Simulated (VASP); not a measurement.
Wanted: the native input for a VASP 6.6.1 run.

* Task: single point
* Functional: LDA
* Potentials or basis: VASP PAW LDA potentials, release 64 (Zn, O)
* Cutoff: 600 eV
* k mesh: 12 × 12 × 6
* Occupations: gaussian, width 0.02 eV
* Spin: no spin polarisation
* Dipole correction: no
* Further INCAR settings: ALGO = Normal; EDIFF = 1e-06; NBANDS = 26

The structure of ZnO lies in POSCAR:

```
ZnO
1.0
    3.1869649732      0.0000000000      0.0000000000
   -1.5934824866      2.7599926277      0.0000000000
    0.0000000000      0.0000000000      5.1527633937
Zn O
2 2
Direct
    0.3333333333      0.6666666667     -0.0001974645
    0.6666666667      0.3333333333      0.4998025355
    0.3333333333      0.6666666667      0.3781974645
    0.6666666667      0.3333333333      0.8781974645
```

The input as run:

INCAR

```
SYSTEM = ZnO
PREC = Accurate ; ENCUT = 600
EDIFF = 1E-6 ; ISMEAR = 0
SIGMA = 0.02 ; LREAL = .FALSE.
LASPH = .TRUE. ; NELM = 120
ALGO = Normal ; ISIF = 2
LWAVE = .FALSE. ; LCHARG = .FALSE.
GGA = CA ; NBANDS = 26
GGA_COMPAT = .FALSE.
```

KPOINTS

```
regular mesh
0
G
  12 12 6
  0 0 0
```

Potentials or basis: VASP PAW LDA potentials, release 64 (Zn, O).

The run is started by

```sh
$ cat potpaw_LDA.64/Zn/POTCAR potpaw_LDA.64/O/POTCAR > POTCAR
$ mpirun -np 1 vasp_std > vasp.out
```

It gave:

```
Pressure               : 0.9 GPa
Band gap on the k mesh : 0.81 eV
```

Run time: 82 s on 1 thread of Intel Xeon 8481C, with other jobs on the host, peak memory 0.22 GiB.
